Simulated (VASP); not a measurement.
# TeO5 (P6/mmm) in VASP: relaxation of cell and atoms with PBE

Aim: the relaxation of cell and atoms of TeO5 with PBE.

Program: VASP 6.6.1. These are calculated values, not measurements. Logs are shortened: lines on timing, memory, paths and dates and some standing lists are left out, and cuts for length are marked.

## Step 1: The cell of the first run

It takes space group P6/mmm (No. 191, hexagonal). The conventional cell has a = 4.686 Å, b = 4.686 Å, c = 4.937 Å, α = 90.00°, β = 90.00°, γ = 120.00°. Within 3.3 Å of Te (site symmetry 6/mmm) lie 14 O at 2.47 to 3.12 Å. Within 2.4 Å of O (site symmetry 3m) lie 1 O at 1.81 Å. O (site symmetry 6/mmm) has 2 Te at 2.47 Å and 12 O at 2.85 Å within 3.3 Å.

The cell was generated, and may not be a known phase.

## Step 2: Relaxation of cell and atoms, PBE

INCAR reads:

```
SYSTEM = TeO5
PREC = Accurate
ENCUT = 600
EDIFF = 1E-7
ISMEAR = 0
SIGMA = 0.2
LREAL = .FALSE.
LASPH = .TRUE.
NELM = 120
ALGO = Normal
ISIF = 3
LWAVE = .FALSE.
LCHARG = .FALSE.
GGA = PE
IBRION = 2
NSW = 36
EDIFFG = -0.08
GGA_COMPAT = .FALSE.
NELMIN = 4
```

KPOINTS reads:

```
regular mesh
0
G
  4 4 3
  0 0 0
```

POSCAR reads:

```
TeO5
1.0
    4.6860870100      0.0000000000      0.0000000000
   -2.3430435100      4.0582704000      0.0000000000
    0.0000000000      0.0000000000      4.9367631400
Te O
1 5
Direct
    0.0000000000      0.0000000000      0.0000000000
    0.3333333300      0.6666666700      0.6837820100
    0.6666666700      0.3333333300      0.6837820100
    0.6666666700      0.3333333300      0.3162179900
    0.3333333300      0.6666666700      0.3162179900
    0.0000000000      0.0000000000      0.5000000000
```

Potentials or basis: VASP PAW PBE potentials, release 64 (Te, O).

Launch:

```bash
$ cat potpaw_PBE.64/Te/POTCAR potpaw_PBE.64/O/POTCAR > POTCAR
$ mpirun -np 1 vasp_std > vasp.out
```

OUTCAR:

```text
SYSTEM = TeO5
   PREC = Accurate
   ENCUT = 600
   EDIFF = 1E-7
   ISMEAR = 0
   LREAL = .FALSE.
   LASPH = .TRUE.
   NELM = 120
   ISIF = 3
   GGA = PE
   IBRION = 2
   NSW = 36
   EDIFFG = -0.08
   NELMIN = 4

 ion  position               nearest neighbor table
   1  0.000  0.000  0.000-   6 2.47   6 2.47
   2  0.333  0.667  0.684-   5 1.81
   3  0.667  0.333  0.684-   4 1.81
   4  0.667  0.333  0.316-   3 1.81
   5  0.333  0.667  0.316-   2 1.81
   6  0.000  0.000  0.500-   1 2.47   1 2.47

  LATTYP: Found a hexagonal cell.
 ALAT       =     4.6860870100
 C/A-ratio  =     1.0534936994

  Lattice vectors:

 A1 = (   4.6860870100,   0.0000000000,   0.0000000000)
 A2 = (  -2.3430435100,   4.0582704000,   0.0000000000)
 A3 = (   0.0000000000,   0.0000000000,   4.9367631400)

Analysis of symmetry for initial positions (statically):
=====================================================================
 Subroutine PRICEL returns:
 Original cell was already a primitive cell.

 Routine SETGRP: Setting up the symmetry group for a
 hexagonal supercell.

 Subroutine GETGRP returns: Found 24 space group operations
 (whereof 24 operations were pure point group operations)
 out of a pool of 24 trial point group operations.

The static configuration has the point symmetry D_6h.

Analysis of symmetry for dynamics (positions and initial velocities):
=====================================================================
 Subroutine PRICEL returns:
 Original cell was already a primitive cell.

 Routine SETGRP: Setting up the symmetry group for a
 hexagonal supercell.

 Subroutine GETGRP returns: Found 24 space group operations
 (whereof 24 operations were pure point group operations)
 out of a pool of 24 trial point group operations.

The dynamic configuration has the point symmetry D_6h.

 Subroutine INISYM returns: Found 24 space group operations
 (whereof 24 operations are pure point group operations),
 and found     1 'primitive' translations

----------------------------------------------------------------------------------------

                                     Primitive cell

  volume of cell :      93.8844

  direct lattice vectors                    reciprocal lattice vectors
     4.686087010  0.000000000  0.000000000     0.213397659  0.123205196  0.000000000
    -2.343043510  4.058270400  0.000000000     0.000000000  0.246410392  0.000000000
     0.000000000  0.000000000  4.936763140     0.000000000  0.000000000  0.202561875

  length of vectors
     4.686087010  4.686087017  4.936763140     0.246410392  0.246410392  0.202561875

  position of ions in fractional coordinates (direct lattice)
     0.000000000  0.000000000  0.000000000
     0.333333330  0.666666670  0.683782010
     0.666666670  0.333333330  0.683782010
     0.666666670  0.333333330  0.316217990
     0.333333330  0.666666670  0.316217990
     0.000000000  0.000000000  0.500000000

  ion indices of the primitive-cell ions
   primitive index   ion index
                 1           1
                 2           2
                 3           3
                 4           4
                 5           5
                 6           6

----------------------------------------------------------------------------------------

 KPOINTS: regular mesh

Automatic generation of k-mesh.
 Grid dimensions read from file:
 generate k-points for:    4    4    3

 Generating k-lattice:

  Cartesian coordinates                     Fractional coordinates (reciprocal lattice)
     0.053349415  0.030801299  0.000000000     0.250000000  0.000000000  0.000000000
     0.000000000  0.061602598  0.000000000     0.000000000  0.250000000  0.000000000
     0.000000000  0.000000000  0.067520625     0.000000000  0.000000000  0.333333333

  Length of vectors
     0.061602598  0.061602598  0.067520625

  Shift w.r.t. Gamma in fractional coordinates (k-lattice)
     0.000000000  0.000000000  0.000000000

 Subroutine IBZKPT returns following result:
 ===========================================

 Found      8 irreducible k-points:

 Following reciprocal coordinates:
            Coordinates               Weight
  0.000000  0.000000  0.000000      1.000000
  0.250000 -0.000000  0.000000      6.000000
  0.500000 -0.000000  0.000000      3.000000
  0.250000  0.250000  0.000000      6.000000
  0.000000  0.000000  0.333333      2.000000
  0.250000 -0.000000  0.333333     12.000000
  0.500000 -0.000000  0.333333      6.000000
  0.250000  0.250000  0.333333     12.000000
   k-points           NKPTS =      8   k-points in BZ     NKDIM =      8   number of bands    NBANDS=     22
   number of dos      NEDOS =    301   number of ions     NIONS =      6
   total plane-waves  NPLWV =  64000
   dimension x,y,z NGX =    40 NGY =   40 NGZ =   40
   dimension x,y,z NGXF=    80 NGYF=   80 NGZF=   80
   ions per type =               1   5
   NGX,Y,Z   is equivalent  to a cutoff of  14.19, 14.19, 13.47 a.u.
   NGXF,Y,Z  is equivalent  to a cutoff of  28.38, 28.38, 26.94 a.u.
 SYSTEM =  TeO5
   PREC   = accura    normal or accurate (medium, high low for compatibility)
   ISTART =      0    job   : 0-new  1-cont  2-samecut
   ICHARG =      2    charge: 1-file 2-atom 10-const
   ISPIN  =      1    spin polarized calculation?
   LNONCOLLINEAR =      F non collinear calculations
   LSORBIT =      F    spin-orbit coupling
   LASPH  =      T    aspherical Exc in radial PAW
   ENCUT  =  600.0 eV  44.10 Ry    6.64 a.u.   9.36  9.36  9.86*2*pi/ulx,y,z
   NELM   =    120;   NELMIN=  4; NELMDL= -5     # of ELM steps
   EDIFF  = 0.1E-06   stopping-criterion for ELM
   LREAL  =      F    real-space projection
   EDIFFG = -.8E-01   stopping-criterion for IOM
   NSW    =     36    number of steps for IOM
   IBRION =      2    ionic relax: 0-MD 1-quasi-New 2-CG
   NFREE  =      1    steps in history (QN), initial steepest desc. (CG)
   ISIF   =      3    stress and relaxation
   ISYM   =      2    0-nonsym 1-usesym 2-fastsym
   POTIM  = 0.5000    time-step for ionic-motion
   TEBEG  =    0.0;   TEEND  =   0.0 temperature during run
   PSTRESS=    0.0 pullay stress
   NELECT =      36.0000    total number of electrons
   NUPDOWN=      -1.0000    fix difference up-down
   EMIN   =  10.00;   EMAX   =-10.00  energy-range for DOS
   EFERMI =   0.00;   METHOD = LEGACY
   ISMEAR =     0;   SIGMA  =   0.20  broadening in eV -4-tet -1-fermi 0-gaus
   EFERMI_NEDOS =   21; number of points for ismear=-14 and -15
   IALGO  =     38    algorithm
   IMIX   =      4    mixing-type and parameters
     AMIX     =   0.40;   BMIX     =  1.00
     AMIX_MAG =   1.60;   BMIX_MAG =  1.00
  volume/ion in A,a.u.               =      15.65       105.59
  Fermi-wavevector in a.u.,A,eV,Ry     =   1.189354  2.247553 19.246296  1.414563
  Thomas-Fermi vector in A             =   2.325463
   LORBIT       =      0    0 simple, 1 ext, 2 COOP (PROOUT), +10 PAW based schemes
   GGA     = PE    functional components
   LHFCALC =     F    Hartree Fock is set to
   AEXX    =    0.0000 exact exchange contribution
   IVDW    =     0    specifies the selected vdW correction
   LEPSILON=     F    determine dielectric tensor
   LRPA    =     F    only Hartree local field effects (RPA)
 conjugate gradient relaxation of ions
 non-spin polarized calculation
 Gauss-broadening in eV      SIGMA  =   0.20
  energy-cutoff  :      600.00
  volume of cell :       93.88
 maximum number of plane-waves:      3148
 NGX is ok and might be reduce to    40

--------------------------------------- Ionic step        1  -------------------------------------------

 number of electron      35.9999996 magnetization

 Free energy of the ion-electron system (eV)
  ---------------------------------------------------
  ext. energy  EPLUGINS =         0.00000000
  ---------------------------------------------------
  free energy    TOTEN  =       -19.25977438 eV

  energy without entropy =      -19.05173450  energy(sigma->0) =      -19.15575444

------------------------ aborting loop because EDIFF is reached ----------------------------------------

  FORCE on cell =-STRESS in cart. coord.  units (eV):
  Direction    XX          YY          ZZ          XY          YZ          ZX
  --------------------------------------------------------------------------------------
  -------------------------------------------------------------------------------------
  Total       -2.0797316     -2.0797316    -36.0955638      0.0000000     -0.0000000      0.0000000
  in kB      -35.4914922    -35.4914923   -615.9859303      0.0000000     -0.0000000      0.0000000
  external PRESSURE =    -228.9896383 kB  Pullay stress =       0.0000000 kB
[... 101 lines left out ...]
  FREE ENERGIE OF THE ION-ELECTRON SYSTEM (eV)
  ---------------------------------------------------
  free  energy   TOTEN  =       -20.4099265542 eV

  energy  without entropy=      -20.2348293003  energy(sigma->0) =      -20.32237793

 E-fermi :   4.3169     XC(G=0): -10.4039

 val. band max:        4.1936468780   @ k =   0.2500  -0.0000   0.3333
 cond. band min:       4.3182198911   @ k =   0.2500   0.2500   0.0000
 fundamental gap:      0.1245730131
 Fermi energy:         4.3168544229

 k-point     1 :       0.0000    0.0000    0.0000
  band No.  band energies     occupation
      1     -21.6755      2.00000
      2     -21.1440      2.00000
      3     -14.8284      2.00000
      4     -10.0880      2.00000
      5      -9.3393      2.00000
      6      -5.4417      2.00000
[... 174 lines left out ...]
      6      -7.6473      2.00000
[... 14 lines left out ...]
     21       5.7622      0.00000
     22      10.3916      0.00000

 E-fermi :   3.5927     XC(G=0): -10.0332

 val. band max:        3.4786609946   @ k =   0.2500  -0.0000   0.3333
 cond. band min:       3.5978784714   @ k =   0.2500   0.2500   0.0000
 fundamental gap:      0.1192174768
 Fermi energy:         3.5926746768

 k-point     1 :       0.0000    0.0000    0.0000
  band No.  band energies     occupation
      1     -22.2197      2.00000
      2     -21.7910      2.00000
      3     -15.2560      2.00000
      4     -10.7331      2.00000
      5     -10.1164      2.00000
      6      -6.0203      2.00000
[... 174 lines left out ...]
      6      -8.1855      2.00000
[... 14 lines left out ...]
     21       4.8152      0.00000
     22       9.0858      0.00000

[... ionic steps 4 to 15 ...]

--------------------------------------- Ionic step       16  -------------------------------------------

 number of electron      36.0000004 magnetization

------------------------ aborting loop because EDIFF is reached ----------------------------------------

  FORCE on cell =-STRESS in cart. coord.  units (eV):
  Direction    XX          YY          ZZ          XY          YZ          ZX
  --------------------------------------------------------------------------------------
  -------------------------------------------------------------------------------------
  Total        0.1395376      0.1395376      0.6387552     -0.0000000      0.0000000      0.0000000
  in kB        2.8313404      2.8313404     12.9609080     -0.0000000      0.0000000      0.0000000
  external PRESSURE =       6.2078629 kB  Pullay stress =       0.0000000 kB
[... 65 lines left out ...]
  energy  without entropy=      -27.9142565191  energy(sigma->0) =      -27.94525553

--------------------------------------- Ionic step       18  -------------------------------------------

 number of electron      36.0000004 magnetization

 Free energy of the ion-electron system (eV)
  ---------------------------------------------------
  ext. energy  EPLUGINS =         0.00000000
  ---------------------------------------------------
  free energy    TOTEN  =       -27.97649576 eV

  energy without entropy =      -27.91475015  energy(sigma->0) =      -27.94562295

 E-fermi :   3.4525     XC(G=0):  -9.9679

 val. band max:        3.3379114086   @ k =   0.2500  -0.0000   0.3333
 cond. band min:       3.4637014017   @ k =   0.2500   0.2500   0.0000
 fundamental gap:      0.1257899931
 Fermi energy:         3.4524961824

 k-point     1 :       0.0000    0.0000    0.0000
  band No.  band energies     occupation
      1     -22.2138      2.00000
      2     -21.8024      2.00000
      3     -15.3973      2.00000
      4     -10.8445      2.00000
      5     -10.2583      2.00000
      6      -6.0952      2.00000
[... 222 lines left out ...]
  FREE ENERGIE OF THE ION-ELECTRON SYSTEM (eV)
  ---------------------------------------------------
  free  energy   TOTEN  =       -27.9764957587 eV

  energy  without entropy=      -27.9147501498  energy(sigma->0) =      -27.94562295

 reached required accuracy - stopping structural energy minimisation
```

Wall time 9.2 min (1 thread of Intel Xeon (Emerald Rapids), shared host); peak memory 0.25 GiB.

What came out:

```
Free energy                           : -27.9765 eV
Relaxed volume                        : 13.24 Å³/atom
Relaxed cell                          : a = 4.801 Å, b = 4.801 Å, c = 3.978 Å, α = 90.00°, β = 90.00°, γ = 120.00°
Space group after relaxing (to 0.1 Å) : P6/mmm (No. 191)
Energy gained by relaxing             : 1452.8 meV/atom
Ionic steps                           : 18
Pressure after relaxing               : -0.3 GPa
Largest force after relaxing          : 0.016 eV/Å
Band gap on the k mesh                : zero (bands 18 and 19 overlap by 1.33 eV)
```

Forces in eV/Å, atoms in the order of the input:
```
Te   0.000  0.000  0.000
O    0.000  0.000  0.016
O    0.000  0.000  0.016
O    0.000  0.000 -0.016
O    0.000  0.000 -0.016
O    0.000  0.000  0.000
```

Stress tensor (GPa, compression positive):
```
 0.02  0.00  0.00
 0.00  0.02  0.00
 0.00  0.00 -0.79
```

Step by step:
```tsv
step	energy change (eV)	largest force (eV/Å)	pressure (GPa)	volume (Å³)
1	0.0000	4.2176	-22.90	93.88
2	1.7748	42.6758	110.27	64.43
3	-1.1502	4.3891	-23.60	88.97
4	-3.3219	5.5770	-22.89	84.84
5	-8.2438	3.6297	-6.88	74.52
6	-8.0670	4.1664	21.49	69.45
7	-8.5695	1.6524	1.34	72.52
8	-8.5872	0.7832	4.61	71.90
9	-8.5224	3.3061	9.50	74.72
10	-8.6309	0.6543	6.27	73.04
11	-8.6886	0.2464	2.50	75.30
12	-8.6961	0.0135	0.55	76.66
13	-8.6962	0.0346	0.72	76.54
14	-8.7026	0.0994	0.68	77.01
15	-8.7132	0.2955	0.62	78.42
16	-8.7142	0.3715	0.62	78.96
17	-8.7165	0.0908	-0.51	79.55
18	-8.7167	0.0156	-0.25	79.41
```

Final structure:
```xyz
6
Lattice="4.8009 0.0000 0.0000 -2.4005 4.1577 0.0000 0.0000 0.0000 3.9783" Properties=species:S:1:pos:R:3 pbc="T T T"
Te    0.0000    0.0000    0.0000
O     0.0000    2.7718    2.6193
O     2.4005    1.3859    2.6193
O     2.4005    1.3859    1.3590
O     0.0000    2.7718    1.3590
O     0.0000    0.0000    1.9892
```

Caveat: the k points lie up to 0.53 Å⁻¹ apart in the final cell, too coarse for converged energies and pressures of a metal; the volume moved by over 15 % at a fixed basis, so the end points are rough; spin-orbit coupling is left out, which moves the levels of the heavy elements.

The gap in the log of VASP goes by the Fermi energy; the results here count the filled bands.